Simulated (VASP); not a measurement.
Wanted: the native input for a VASP 6.6.1 run.

```
Task                   : single point
Functional             : PBEsol
Potentials or basis    : VASP PAW PBE potentials, release 64 (Mg, O)
Cutoff                 : 600 eV
k mesh                 : 6 × 6 × 6
Occupations            : gaussian, width 0.1 eV
Spin                   : no spin polarisation
Dipole correction      : no
Further INCAR settings : ALGO = Normal; EDIFF = 1e-06; NBANDS = 23
```

The structure of MgO2 lies in POSCAR:

```
MgO2
1.0
   -1.9588190431      1.9588190431      2.2949233083
    1.9588190431     -1.9588190431      2.2949233083
    1.9588190431      1.9588190431     -2.2949233083
Mg O
2 4
Direct
    0.2500000000      0.2500000000      0.0000000000
    0.7500000000      0.7500000000      0.0000000000
    0.1240557943      0.6240557943      0.7481115886
    0.6240557943      0.8759442057      0.5000000000
    0.8759442057      0.3759442057      0.2518884114
    0.3759442057      0.1240557943      0.5000000000
```

These files were run (other wordings do the same):

INCAR

```
ALGO     = Normal         # electronic algorithm
EDIFF    = 1E-6           # SCF threshold, eV
ENCUT    = 600            # plane-wave cutoff, eV
GGA      = PS             # functional
GGA_COMPAT= False        
ISIF     = 2              # what is computed and relaxed
ISMEAR   = 0              # smearing method
LASPH    = True           # aspherical terms in the spheres
LCHARG   = True           # write CHGCAR
LELF     = True           # ELF
LREAL    = False          # projectors in reciprocal space
LVHAR    = True         
LWAVE    = False          # write WAVECAR
NBANDS   = 23             # bands
NELM     = 120            # most SCF steps
PREC     = Accurate       # precision mode
SIGMA    = 0.1            # smearing width, eV
```

KPOINTS

```
k-points
0
Gamma
  6 6 6
```

Potentials or basis: VASP PAW PBE potentials, release 64 (Mg, O).

Launch:

```sh
$ cat potpaw_PBE.64/Mg/POTCAR potpaw_PBE.64/O/POTCAR > POTCAR
$ mpirun -np 1 vasp_std > vasp.out
```

Results of the run:

```
Pressure               : 131.8 GPa
Largest force          : 0.283 eV/Å
Band gap on the k mesh : 4.08 eV (least direct gap 5.10 eV)
```

Caveat: the cell stands under pressure; the PAW data sets were made with another functional, which shifts forces and pressure a little.

It took 40 s on 1 thread of Intel Xeon 8481C, with other jobs on the host, peak memory 0.18 GiB.
